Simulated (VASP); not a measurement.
Input of a VASP 6.6.1 run:

File INCAR:

```
SYSTEM = Sn2C3
PREC = Accurate
ENCUT = 600
EDIFF = 1E-6
ISMEAR = 0
SIGMA = 0.2
LREAL = .False.
LASPH = .True.
NELM = 120
ALGO = Normal
ISIF = 2
LWAVE = .False.
LCHARG = .False.
GGA = PE
NBANDS = 28
GGA_COMPAT = .False.
```

The input KPOINTS:

```
Automatic mesh
0
Gamma
  4 4 4
  0 0 0
```

Contents of POSCAR:

```
Sn2C3
1.0
    3.4734122706      2.0053755081      2.0215662223
   -3.4734122706      2.0053755081      2.0215662223
    0.0000000000     -4.0107510202      2.0215662183
Sn C
2 3
Direct
    0.2258082826      0.2258082826      0.2258082826
    0.7741917174      0.7741917174      0.7741917174
    0.5000000000      0.0000000000      0.5000000000
    0.5000000000      0.5000000000      0.0000000000
    0.0000000000      0.5000000000      0.5000000000
```

Potentials or basis: VASP PAW PBE potentials, release 64 (Sn_d, C).

Run with:

```console
$ cat potpaw_PBE.64/Sn_d/POTCAR potpaw_PBE.64/C/POTCAR > POTCAR
$ mpirun -np 1 vasp_std > vasp.out
```

**Question.** What does it give for the pressure?

**Answer.** -0.4 GPa.

**Question.** Estimate the band gap on the k mesh.

**Answer.** Zero (bands 20 and 21 overlap by 0.10 eV).

Stress tensor (GPa, compression positive):
```
-0.48  0.00  0.00
 0.00 -0.48  0.00
 0.00  0.00 -0.15
```

Caveat: the k points lie up to 0.37 Å⁻¹ apart; semilocal functionals underestimate gaps, and a narrow one can read as zero; spin-orbit coupling is left out, which moves the levels of the heavy elements.

Timing: the PBE single point behind this (5 atoms in its input) took 21 s (wall time) on one MPI rank of Intel Xeon 8481C. The host was shared, so the time is rough.
